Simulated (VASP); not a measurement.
# CsLa4 (Im-3m) in VASP: further runs

Runs on CsLa4. Level: PBE. Tasks: single point, relaxation of cell and atoms.

All numbers are computed with VASP 6.6.1; they aren't measurements. Logs are shortened: lines on timing, memory, paths and dates and some standing lists are left out, and cuts for length are marked.

## 1. The cell of the first run

It takes space group Im-3m (No. 229, cubic). The conventional cell has a = 7.228 Å, b = 7.228 Å, c = 7.228 Å, α = 90.00°, β = 90.00°, γ = 90.00°. Within 4.1 Å of Cs (site symmetry m-3m) lie 8 La at 3.13 Å. La (site symmetry -3m) has 2 Cs at 3.13 Å and 6 La at 3.61 Å within 4.1 Å.

The cell was generated, and may not be a known phase.

## 2. Single point, PBE

INCAR reads:

```
PREC = Accurate
ENCUT = 520
EDIFF = 1E-6
ISMEAR = 0
SIGMA = 0.1
LREAL = False
LASPH = True
NELM = 100
ALGO = Fast
ISIF = 2
LWAVE = False
LCHARG = True
GGA = PE
LELF = True
LVHAR = True
NBANDS = 34
```

KPOINTS reads:

```
regular mesh
0
Gamma
  4 4 4
```

POSCAR reads:

```
CsLa4
1.0
   -3.6142157500      3.6142157500      3.6142157500
    3.6142157500     -3.6142157500      3.6142157500
    3.6142157500      3.6142157500     -3.6142157500
Cs La
1 4
Direct
    0.0000000000      0.0000000000      0.0000000000
    0.5000000000      0.5000000000      0.5000000000
    0.0000000000      0.0000000000      0.5000000000
    0.0000000000      0.5000000000      0.0000000000
    0.5000000000      0.0000000000      0.0000000000
```

Potentials or basis: VASP PAW PBE potentials, release 64 (Cs_sv, La).

On the command line:

```bash
cat potpaw_PBE.64/Cs_sv/POTCAR potpaw_PBE.64/La/POTCAR > POTCAR
mpirun -np 1 vasp_std > vasp.out
```

OUTCAR:

```text
PREC = Accurate
   ENCUT = 520
   EDIFF = 1E-6
   ISMEAR = 0
   LREAL = False
   LASPH = True
   NELM = 100
   ISIF = 2
   GGA = PE

 ion  position               nearest neighbor table
   1  0.000  0.000  0.000-   2 3.13   3 3.13   4 3.13   5 3.13   3 3.13   4 3.13   5 3.13   2 3.13

   2  0.500  0.500  0.500-   1 3.13   1 3.13   4 3.61   5 3.61   5 3.61   4 3.61   3 3.61   3 3.61

   3  0.000  0.000  0.500-   1 3.13   1 3.13   4 3.61   5 3.61   2 3.61   4 3.61   5 3.61   2 3.61

   4  0.000  0.500  0.000-   1 3.13   1 3.13   3 3.61   5 3.61   2 3.61   3 3.61   2 3.61   5 3.61

   5  0.500  0.000  0.000-   1 3.13   1 3.13   3 3.61   4 3.61   2 3.61   2 3.61   3 3.61   4 3.61

  LATTYP: Found a body centered cubic cell.
 ALAT       =     7.2284315000

  Lattice vectors:

 A1 = (  -3.6142157500,   3.6142157500,   3.6142157500)
 A2 = (   3.6142157500,  -3.6142157500,   3.6142157500)
 A3 = (   3.6142157500,   3.6142157500,  -3.6142157500)

Analysis of symmetry for initial positions (statically):
=====================================================================
 Subroutine PRICEL returns:
 Original cell was already a primitive cell.

 Routine SETGRP: Setting up the symmetry group for a
 body centered cubic supercell.

 Subroutine GETGRP returns: Found 48 space group operations
 (whereof 48 operations were pure point group operations)
 out of a pool of 48 trial point group operations.

The static configuration has the point symmetry O_h .

Analysis of symmetry for dynamics (positions and initial velocities):
=====================================================================
 Subroutine PRICEL returns:
 Original cell was already a primitive cell.

 Routine SETGRP: Setting up the symmetry group for a
 body centered cubic supercell.

 Subroutine GETGRP returns: Found 48 space group operations
 (whereof 48 operations were pure point group operations)
 out of a pool of 48 trial point group operations.

The dynamic configuration has the point symmetry O_h .

 Subroutine INISYM returns: Found 48 space group operations
 (whereof 48 operations are pure point group operations),
 and found     1 'primitive' translations

----------------------------------------------------------------------------------------

                                     Primitive cell

  volume of cell :     188.8436

  direct lattice vectors                    reciprocal lattice vectors
    -3.614215750  3.614215750  3.614215750     0.000000000  0.138342599  0.138342599
     3.614215750 -3.614215750  3.614215750     0.138342599  0.000000000  0.138342599
     3.614215750  3.614215750 -3.614215750     0.138342599  0.138342599  0.000000000

  length of vectors
     6.260005309  6.260005309  6.260005309     0.195645980  0.195645980  0.195645980

  position of ions in fractional coordinates (direct lattice)
     0.000000000  0.000000000  0.000000000
     0.500000000  0.500000000  0.500000000
     0.000000000  0.000000000  0.500000000
     0.000000000  0.500000000  0.000000000
     0.500000000  0.000000000  0.000000000

  ion indices of the primitive-cell ions
   primitive index   ion index
                 1           1
                 2           2
                 3           3
                 4           4
                 5           5

----------------------------------------------------------------------------------------

 KPOINTS: regular mesh

Automatic generation of k-mesh.
 Grid dimensions read from file:
 generate k-points for:    4    4    4

 Generating k-lattice:

  Cartesian coordinates                     Fractional coordinates (reciprocal lattice)
     0.000000000  0.034585650  0.034585650     0.250000000  0.000000000  0.000000000
     0.034585650  0.000000000  0.034585650     0.000000000  0.250000000  0.000000000
     0.034585650  0.034585650  0.000000000     0.000000000  0.000000000  0.250000000

  Length of vectors
     0.048911495  0.048911495  0.048911495

  Shift w.r.t. Gamma in fractional coordinates (k-lattice)
     0.000000000  0.000000000  0.000000000

 Subroutine IBZKPT returns following result:
 ===========================================

 Found      8 irreducible k-points:

 Following reciprocal coordinates:
            Coordinates               Weight
  0.000000  0.000000  0.000000      1.000000
  0.250000  0.000000  0.000000     12.000000
  0.500000  0.000000  0.000000      6.000000
  0.250000  0.250000  0.000000     24.000000
  0.250000  0.250000  0.250000      2.000000
 -0.250000  0.250000  0.250000      6.000000
  0.500000  0.500000  0.250000     12.000000
  0.500000  0.500000  0.500000      1.000000
   k-points           NKPTS =      8   k-points in BZ     NKDIM =      8   number of bands    NBANDS=     34
   number of dos      NEDOS =    301   number of ions     NIONS =      5
   total plane-waves  NPLWV = 110592
   dimension x,y,z NGX =    48 NGY =   48 NGZ =   48
   dimension x,y,z NGXF=    96 NGYF=   96 NGZF=   96
   ions per type =               1   4
   NGX,Y,Z   is equivalent  to a cutoff of  12.75, 12.75, 12.75 a.u.
   NGXF,Y,Z  is equivalent  to a cutoff of  25.49, 25.49, 25.49 a.u.
 SYSTEM =  unknown system
   PREC   = accura    normal or accurate (medium, high low for compatibility)
   ISTART =      0    job   : 0-new  1-cont  2-samecut
   ICHARG =      2    charge: 1-file 2-atom 10-const
   ISPIN  =      1    spin polarized calculation?
   LNONCOLLINEAR =      F non collinear calculations
   LSORBIT =      F    spin-orbit coupling
   LASPH  =      T    aspherical Exc in radial PAW
   ENCUT  =  520.0 eV  38.22 Ry    6.18 a.u.  11.64 11.64 11.64*2*pi/ulx,y,z
   NELM   =    100;   NELMIN=  2; NELMDL= -5     # of ELM steps
   EDIFF  = 0.1E-05   stopping-criterion for ELM
   LREAL  =      F    real-space projection
[... 7 lines left out ...]
   TEBEG  =    0.0;   TEEND  =   0.0 temperature during run
   PSTRESS=    0.0 pullay stress
   NELECT =      53.0000    total number of electrons
   NUPDOWN=      -1.0000    fix difference up-down
   EMIN   =  10.00;   EMAX   =-10.00  energy-range for DOS
   EFERMI =   0.00;   METHOD = LEGACY
   ISMEAR =     0;   SIGMA  =   0.10  broadening in eV -4-tet -1-fermi 0-gaus
   EFERMI_NEDOS =   21; number of points for ismear=-14 and -15
   IALGO  =     68    algorithm
   IMIX   =      4    mixing-type and parameters
     AMIX     =   0.40;   BMIX     =  1.00
     AMIX_MAG =   1.60;   BMIX_MAG =  1.00
  volume/ion in A,a.u.               =      37.77       254.88
  Fermi-wavevector in a.u.,A,eV,Ry     =   1.071847  2.025497 15.631129  1.148856
  Thomas-Fermi vector in A             =   2.207599
   LORBIT       =      0    0 simple, 1 ext, 2 COOP (PROOUT), +10 PAW based schemes
   GGA     = PE    functional components
   LHFCALC =     F    Hartree Fock is set to
   AEXX    =    0.0000 exact exchange contribution
   IVDW    =     0    specifies the selected vdW correction
   LEPSILON=     F    determine dielectric tensor
   LRPA    =     F    only Hartree local field effects (RPA)
 non-spin polarized calculation
 RMM-DIIS sequential band-by-band and
 Gauss-broadening in eV      SIGMA  =   0.10
  energy-cutoff  :      520.00
  volume of cell :      188.84
 maximum number of plane-waves:      5107
 NGX is ok and might be reduce to    48

 number of electron      52.9999999 magnetization

 Free energy of the ion-electron system (eV)
  ---------------------------------------------------
  ext. energy  EPLUGINS =         0.00000000
  ---------------------------------------------------
  free energy    TOTEN  =       -14.95021316 eV

  energy without entropy =      -14.87768055  energy(sigma->0) =      -14.91394686

 E-fermi :   6.8596     XC(G=0):  -9.3429

 val. band max:        6.8392428375   @ k =   0.5000   0.5000   0.2500
 cond. band min:       6.8693592697   @ k =  -0.2500   0.2500   0.2500
 fundamental gap:      0.0301164322
 Fermi energy:         6.8596298423

 k-point     1 :       0.0000    0.0000    0.0000
  band No.  band energies     occupation
      1     -26.2173      2.00000
      2     -26.0000      2.00000
      3     -26.0000      2.00000
      4     -26.0000      2.00000
      5     -16.5858      2.00000
      6     -10.7857      2.00000
[... 26 lines left out ...]
     33       8.4616      0.00000
     34       8.6817      0.00000

 k-point     2 :       0.2500    0.0000    0.0000
  band No.  band energies     occupation
      1     -26.1845      2.00000
      2     -26.0307      2.00000
      3     -26.0014      2.00000
      4     -26.0007      2.00000
      5     -16.6550      2.00000
      6     -10.7411      2.00000
[... 26 lines left out ...]
     33       8.4072      0.00000
     34       8.5265      0.00000

 k-point     3 :       0.5000    0.0000    0.0000
  band No.  band energies     occupation
      1     -26.1094      2.00000
      2     -26.1035      2.00000
      3     -26.0029      2.00000
      4     -26.0015      2.00000
      5     -16.7210      2.00000
      6     -10.6983      2.00000
[... 26 lines left out ...]
     33       7.9578      0.00000
     34       8.4764      0.00000

 k-point     4 :       0.2500    0.2500    0.0000
  band No.  band energies     occupation
      1     -26.1293      2.00000
      2     -26.0540      2.00000
      3     -26.0522      2.00000
      4     -25.9818      2.00000
      5     -16.7212      2.00000
      6     -10.5802      2.00000
[... 26 lines left out ...]
     33       8.0112      0.00000
     34       8.0368      0.00000

 k-point     5 :       0.2500    0.2500    0.2500
  band No.  band energies     occupation
      1     -26.0604      2.00000
      2     -26.0530      2.00000
      3     -26.0530      2.00000
      4     -26.0530      2.00000
      5     -16.7174      2.00000
      6     -10.2965      2.00000
[... 26 lines left out ...]
     33       7.9888      0.00000
     34       8.1145      0.00000

 k-point     6 :      -0.2500    0.2500    0.2500
  band No.  band energies     occupation
      1     -26.1603      2.00000
      2     -26.0514      2.00000
      3     -26.0514      2.00000
      4     -25.9519      2.00000
      5     -16.7252      2.00000
      6     -10.4925      2.00000
[... 26 lines left out ...]
     33       8.1743      0.00000
     34       8.4091      0.00000

 k-point     7 :       0.5000    0.5000    0.2500
  band No.  band energies     occupation
      1     -26.1057      2.00000
      2     -26.1027      2.00000
      3     -26.0726      2.00000
      4     -25.9320      2.00000
      5     -16.7925      2.00000
      6     -10.4612      2.00000
[... 26 lines left out ...]
     33       8.1924      0.00000
     34       8.4609      0.00000

 k-point     8 :       0.5000    0.5000    0.5000
  band No.  band energies     occupation
      1     -26.1019      2.00000
      2     -26.1019      2.00000
      3     -26.1019      2.00000
      4     -25.9030      2.00000
      5     -16.8610      2.00000
      6     -10.3880      2.00000
[... 26 lines left out ...]
     33       8.3292      0.00000
     34       8.4048      0.00000

------------------------ aborting loop because EDIFF is reached ----------------------------------------

  FORCE on cell =-STRESS in cart. coord.  units (eV):
  Direction    XX          YY          ZZ          XY          YZ          ZX
  --------------------------------------------------------------------------------------
  -------------------------------------------------------------------------------------
  Total        3.6275315      3.6275315      3.6275315     -0.0000000      0.0000000      0.0000000
  in kB       30.7765235     30.7765235     30.7765235     -0.0000000      0.0000000      0.0000000
  external PRESSURE =      30.7765235 kB  Pullay stress =       0.0000000 kB

 VOLUME and BASIS-vectors are now :
 -----------------------------------------------------------------------------
  energy-cutoff  :      520.00
  volume of cell :      188.84
      direct lattice vectors                 reciprocal lattice vectors
    -3.614215750  3.614215750  3.614215750     0.000000000  0.138342599  0.138342599
     3.614215750 -3.614215750  3.614215750     0.138342599  0.000000000  0.138342599
     3.614215750  3.614215750 -3.614215750     0.138342599  0.138342599  0.000000000

 POSITION                                       TOTAL-FORCE (eV/Angst)
 -----------------------------------------------------------------------------------
      0.00000      0.00000      0.00000         0.000000     -0.000000      0.000000
      1.80711      1.80711      1.80711         0.000000      0.000000      0.000000
      1.80711      1.80711     -1.80711         0.000000      0.000000     -0.000000
      1.80711     -1.80711      1.80711        -0.000000     -0.000000     -0.000000
     -1.80711      1.80711      1.80711        -0.000000     -0.000000      0.000000
 -----------------------------------------------------------------------------------
    total drift:                                0.000000      0.000000     -0.000000

  FREE ENERGIE OF THE ION-ELECTRON SYSTEM (eV)
  ---------------------------------------------------
  free  energy   TOTEN  =       -14.9502131571 eV

  energy  without entropy=      -14.8776805542  energy(sigma->0) =      -14.91394686
```

It took 8.3 min on 1 thread of Intel Xeon Platinum 8488C (Sapphire Rapids), shared host; peak memory 0.37 GiB.

What came out:

| Property | Result |
| --- | --- |
| Free energy | -14.9502 eV |
| Pressure | 3.1 GPa |
| Band gap on the k mesh | zero (an odd number of electrons rules out a gap without spin polarisation) |

Caveat: the cell stands under pressure; spin-orbit coupling is left out, which moves the levels of the heavy elements.

(Continued in part 2 of 3.)

The gap in the log of VASP goes by the Fermi energy; the results here count the filled bands.